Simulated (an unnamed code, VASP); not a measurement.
# Al4Co3Ni: VASP beside the unnamed code

```
CELL_PARAMETERS angstrom
-2.86544 2.86544 2.86544
2.86544 -2.86544 2.86544
2.86544 2.86544 -2.86544
ATOMIC_POSITIONS crystal
Al 0.00000 0.50000 0.00000
Al 0.50000 0.00000 0.00000
Al 0.50000 0.50000 0.50000
Al 0.00000 0.00000 0.50000
Ni 0.00000 0.00000 0.00000
Co 0.50000 0.00000 0.50000
Co 0.00000 0.50000 0.50000
Co 0.50000 0.50000 0.00000
```

Alike in both runs: task single point; functional PBE; k mesh 4 × 4 × 4; occupations gaussian, width 0.1 eV; collinear spin.

|  | VASP | unnamed code |
| --- | --- | --- |
| version | VASP 6.6.1 | unnamed code |
| potentials or method | VASP PAW PBE potentials, release 64 (Al, Ni, Co) | scalar-relativistic, plane waves, PAW |
| plane-wave cutoff (eV) | 520 | 420 |
| valence electrons in the cell | 49 | 81 |

The unnamed code gave:

```
gap on the k mesh at the Fermi level (eV)                     : none
pressure (GPa)                                                : 0.1
net moment per atom (μB)                                      : 0.13
size of the moment on the site where the two differ most (μB) : 0.09
```

What did VASP give for the same quantities?

gap on the k mesh at the Fermi level (eV): none; pressure (GPa): 0.1; net moment per atom (μB): 0.13; size of the moment on the site where the two differ most (μB): 0.08.

Site moments also hang on the region over which each program counts them. A gap of «none» marks a metal or a gap that the smearing closes. With one functional, cell and mesh, what is left measures potentials, basis and numerics. VASP's potentials hold 49 valence electrons a cell and the unnamed code's 81, so a difference there can come from the potentials and not from the codes.

The k mesh is coarse, so the values compare programs but aren't converged.

How long it took:

- unnamed code: 3.8 s of wall time on 4 threads of an Arm Neoverse V2, started by `dft run input.yaml --threads 4 --pin off --max-ram 8192MiB --backend cpu --events-out ev --progress --plain --runs-dir out`.

Each time is that of a single run on a shared host, so it is rough. A run may also have computed things that aren't shown. The unnamed code was a development build.
